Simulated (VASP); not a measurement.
Crystal: SiB2.

```
CELL_PARAMETERS angstrom
0.00000 2.37509 2.37509
2.37509 0.00000 2.37509
2.37509 2.37509 0.00000
ATOMIC_POSITIONS crystal
Si 0.00000 0.00000 0.00000
B 0.25000 0.25000 0.25000
B 0.75000 0.75000 0.75000
```

The cell was generated, and may not be a known phase.

| Property | Result |
| --- | --- |
| Program | VASP 6.6.1 |
| Task | relaxation of cell and atoms |
| Functional | PBE |
| Potentials or basis | VASP PAW PBE potentials, release 64 (Si, B) |
| Cutoff | 500 eV |
| k mesh | 7 × 7 × 7 |
| Occupations | gaussian, width 0.2 eV |
| Spin | no spin polarisation |

At the start: pressure 15.1 GPa; volume 8.93 Å³/atom.

Q: How do energy, volume and symmetry change on relaxing?

A: Over 3 steps the energy falls by 32.2 meV/atom and the volume is 9.67 Å³/atom (+8.2 %); space group Fm-3m (No. 225, to 0.1 Å) before and after.

Step by step:
```
step  energy change (eV)  largest force (eV/Å)  pressure (GPa)  volume (Å³)
   1              0.0000                0.0000           15.09        26.80
   2             -0.0741                0.0000           -5.73        30.19
   3             -0.0966                0.0000           -0.02        29.00
```

Final structure:
```yaml
crystal:
  lattice:
    - [0.00000, 2.43850, 2.43850]
    - [2.43850, 0.00000, 2.43850]
    - [2.43850, 2.43850, 0.00000]
  atoms:
    - { symbol: Si, position: [0.00000, 0.00000, 0.00000] }
    - { symbol: B, position: [0.25000, 0.25000, 0.25000] }
    - { symbol: B, position: [0.75000, 0.75000, 0.75000] }
```

The PBE cell relaxation behind this (3 atoms in its input) took 11 s on one MPI rank of Intel Xeon 8481C. The command was `mpirun -np 1 vasp_std > vasp.out`. The host was shared, so the time is rough.
